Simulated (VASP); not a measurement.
# Ba2TiO4 (P4/mmm) in VASP: notebook, part 2 of 2

VASP 6.6.1. Earlier steps stand in the parts before.

### 3 Single point, PBEsol

This run uses another cell than the first one.

Input file INCAR:

```
SYSTEM = Ba2TiO4
ALGO     = Normal         ! electronic algorithm
EDIFF    = 1E-6           ! SCF threshold, eV
ENCUT    = 600            ! plane-wave cutoff, eV
GGA      = PS             ! functional
GGA_COMPAT= .False.      
ISIF     = 2              ! what is computed and relaxed
ISMEAR   = 0              ! smearing method
LASPH    = .True.         ! aspherical terms in the spheres
LCHARG   = .False.        ! write CHGCAR
LREAL    = .False.        ! projectors in reciprocal space
LWAVE    = .False.        ! write WAVECAR
NBANDS   = 37             ! bands
NELM     = 120            ! most SCF steps
PREC     = Accurate       ! precision mode
SIGMA    = 0.02           ! smearing width, eV
```

Input file KPOINTS:

```
k-points
0
Gamma
  8 8 4
  0 0 0
```

Input file POSCAR:

```
Ba2TiO4
1.0
    3.9165051811      0.0000000000      0.0000000000
    0.0000000000      3.9165051811      0.0000000000
    0.0000000000      0.0000000000     10.3310581887
Ba Ti O
2 1 4
Direct
    0.0000000000      0.0000000000      0.6877430001
    0.0000000000      0.0000000000      0.3122569999
    0.5000000000      0.5000000000      0.5000000000
    0.0000000000      0.5000000000      0.5000000000
    0.5000000000      0.5000000000      0.6899600811
    0.5000000000      0.5000000000      0.3100399189
    0.5000000000      0.0000000000      0.5000000000
```

Potentials or basis: VASP PAW PBE potentials, release 64 (Ba_sv, Ti_sv, O).

Started as:

```
$ cat potpaw_PBE.64/Ba_sv/POTCAR potpaw_PBE.64/Ti_sv/POTCAR potpaw_PBE.64/O/POTCAR > POTCAR
$ mpirun -np 1 vasp_std > vasp.out
```

OUTCAR:

```text
SYSTEM = Ba2TiO4
   EDIFF = 1E-6
   ENCUT = 600
   GGA = PS
   ISIF = 2
   ISMEAR = 0
   LASPH = .True.
   LREAL = .False.
   NELM = 120
   PREC = Accurate

 ion  position               nearest neighbor table
   1  0.000  0.000  0.688-   4 2.76   7 2.76   4 2.76   7 2.76   5 2.77   5 2.77   5 2.77   5 2.77
                             3 3.38   3 3.38   3 3.38   3 3.38   2 3.88
   2  0.000  0.000  0.312-   4 2.76   7 2.76   4 2.76   7 2.76   6 2.77   6 2.77   6 2.77   6 2.77
                             3 3.38   3 3.38   3 3.38   3 3.38   1 3.88
   3  0.500  0.500  0.500-   4 1.96   7 1.96   7 1.96   4 1.96   6 1.96   5 1.96   1 3.38   2 3.38
                             1 3.38   1 3.38   2 3.38   2 3.38   1 3.38   2 3.38
   4  0.000  0.500  0.500-   3 1.96   3 1.96   1 2.76   1 2.76   2 2.76   2 2.76
   5  0.500  0.500  0.690-   3 1.96   1 2.77   1 2.77   1 2.77   1 2.77
   6  0.500  0.500  0.310-   3 1.96   2 2.77   2 2.77   2 2.77   2 2.77
   7  0.500  0.000  0.500-   3 1.96   3 1.96   1 2.76   2 2.76   1 2.76   2 2.76

  LATTYP: Found a simple tetragonal cell.
 ALAT       =     3.9165051811
 C/A-ratio  =     2.6378257428

  Lattice vectors:

 A1 = (   3.9165051811,   0.0000000000,   0.0000000000)
 A2 = (   0.0000000000,   3.9165051811,   0.0000000000)
 A3 = (   0.0000000000,   0.0000000000,  10.3310581887)
[... 195 lines left out ...]
      1     -54.9667      2.00000
      2     -31.4013      2.00000
      3     -31.4013      2.00000
      4     -31.2576      2.00000
      5     -24.7134      2.00000
      6     -24.6301      2.00000
[... 949 lines left out ...]
     36       6.9989      0.00000
     37       7.7368      0.00000

 [... further k-points ...]

------------------------ aborting loop because EDIFF is reached ----------------------------------------

  FORCE on cell =-STRESS in cart. coord.  units (eV):
  Direction    XX          YY          ZZ          XY          YZ          ZX
  --------------------------------------------------------------------------------------
  -------------------------------------------------------------------------------------
  Total        1.3435386      1.3435386      0.8523449      0.0000000      0.0000000      0.0000000
  in kB       13.5837136     13.5837136      8.6175489      0.0000000      0.0000000      0.0000000
  external PRESSURE =      11.9283253 kB  Pullay stress =       0.0000000 kB

 VOLUME and BASIS-vectors are now :
 -----------------------------------------------------------------------------
  energy-cutoff  :      600.00
  volume of cell :      158.47
      direct lattice vectors                 reciprocal lattice vectors
     3.916505181  0.000000000  0.000000000     0.255329676  0.000000000  0.000000000
     0.000000000  3.916505181  0.000000000     0.000000000  0.255329676  0.000000000
     0.000000000  0.000000000 10.331058189     0.000000000  0.000000000  0.096795506

 POSITION                                       TOTAL-FORCE (eV/Angst)
 -----------------------------------------------------------------------------------
      0.00000      0.00000      7.10511        -0.000000      0.000000      0.197603
      0.00000      0.00000      3.22595        -0.000000      0.000000     -0.197603
      1.95825      1.95825      5.16553        -0.000000      0.000000     -0.000000
      0.00000      1.95825      5.16553        -0.000000      0.000000     -0.000000
      1.95825      1.95825      7.12802         0.000000     -0.000000      0.052191
      1.95825      1.95825      3.20304         0.000000     -0.000000     -0.052191
      1.95825      0.00000      5.16553        -0.000000      0.000000     -0.000000
 -----------------------------------------------------------------------------------
    total drift:                                0.000000     -0.000000     -0.000000

  FREE ENERGIE OF THE ION-ELECTRON SYSTEM (eV)
  ---------------------------------------------------
  free  energy   TOTEN  =       -53.9597454672 eV

  energy  without entropy=      -53.9597454672  energy(sigma->0) =      -53.95974547
```

Run time: 8.2 min. Hardware: 1 thread of Oxide Virtual Turin-like, shared host; peak memory 0.43 GiB.

Results:

```
Free energy            : -53.9597 eV
Pressure               : 1.2 GPa
Largest force          : 0.198 eV/Å
Band gap on the k mesh : 1.95 eV
```

Forces on the atoms (eV/Å):
```
Ba   0.000  0.000  0.198
Ba   0.000  0.000 -0.198
Ti   0.000  0.000  0.000
O    0.000  0.000  0.000
O    0.000  0.000  0.052
O    0.000  0.000 -0.052
O    0.000  0.000  0.000
```

Levels at points of the mesh, in eV from the valence-band top:
| k point | band 26 | band 27 | band 28 | band 29 | band 30 | band 31 |
| --- | --- | --- | --- | --- | --- | --- |
| (0.00, 0.00, 0.00) | -0.38 | 0.00 | 0.00 | 1.95 | 2.17 | 3.15 |
| (0.50, 0.00, 0.00) | -0.74 | -0.23 | -0.22 | 3.30 | 3.86 | 4.03 |
| (0.50, 0.50, 0.00) | -0.14 | -0.01 | -0.01 | 4.33 | 4.37 | 4.37 |
| (0.00, 0.00, 0.50) | -0.46 | 0.00 | 0.00 | 1.95 | 2.57 | 3.15 |
| (0.50, 0.00, 0.50) | -0.74 | -0.25 | -0.22 | 3.30 | 3.86 | 3.94 |
| (0.50, 0.50, 0.50) | -0.14 | -0.02 | -0.02 | 4.35 | 4.35 | 4.37 |

Caveat: the PAW data sets were made with another functional, which shifts forces and pressure a little; spin-orbit coupling is left out, which moves the levels of the heavy elements. A k mesh can miss the band edges.
